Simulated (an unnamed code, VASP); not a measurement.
One calculation of Au3C, two programs

```
CELL_PARAMETERS angstrom
2.94020 0.00000 0.00000
-1.47010 2.54629 0.00000
0.00000 0.00000 21.89749
ATOMIC_POSITIONS crystal
Au 0.66667 0.33333 0.18267
Au 0.33333 0.66667 0.29452
Au 0.00000 0.00000 0.40632
C 0.00000 0.00000 0.47711
```

Alike in both runs: task single point; functional PBE; k mesh 9 × 9 × 1; occupations gaussian, width 0.1 eV; no spin polarisation.

|  | VASP | unnamed code |
| --- | --- | --- |
| version | VASP 6.6.1 | unnamed code |
| potentials or method | VASP PAW PBE potentials, release 64 (Au, C) | scalar-relativistic, plane waves, PAW |
| plane-wave cutoff (eV) | 520 | 420 |
| valence electrons in the cell | 37 | 61 |

|  | VASP | unnamed code | unnamed code less VASP |
| --- | --- | --- | --- |
| gap on the k mesh at the Fermi level (eV) | none | none | - |
| rms of the force components (eV/Å) | 7.250 | 6.893 | -0.3566 |
| work function, face that differs most (eV) | 6.32 | 6.27 | -0.053 |

Atom by atom the forces differ by 0.357 eV/Å (rms over components). A gap of «none» marks a metal or a gap that the smearing closes. VASP's potentials hold 37 valence electrons a cell and the unnamed code's 61, so a difference there can come from the potentials and not from the codes.

Spin-orbit coupling is off throughout.

Run times:

|  | VASP | unnamed code |
| --- | --- | --- |
| wall time | not given | 5.2 s |
| run on | 1 core | 1 thread |
| processor | Intel Xeon Platinum 8259CL (Skylake/Cascade Lake) | Intel Xeon Platinum 8488C (Sapphire Rapids) |
| launch command | `mpirun -np 1 vasp_std > vasp.out` | `dft run input.yaml --threads 1 --pin off --max-ram 3072MiB --backend cpu --events-out ev --progress --plain --runs-dir out` |

Each time is that of a single run on a shared host, so it is rough. A time includes anything else that the run computed. The unnamed code was a development build. These times show the scale of the cost.
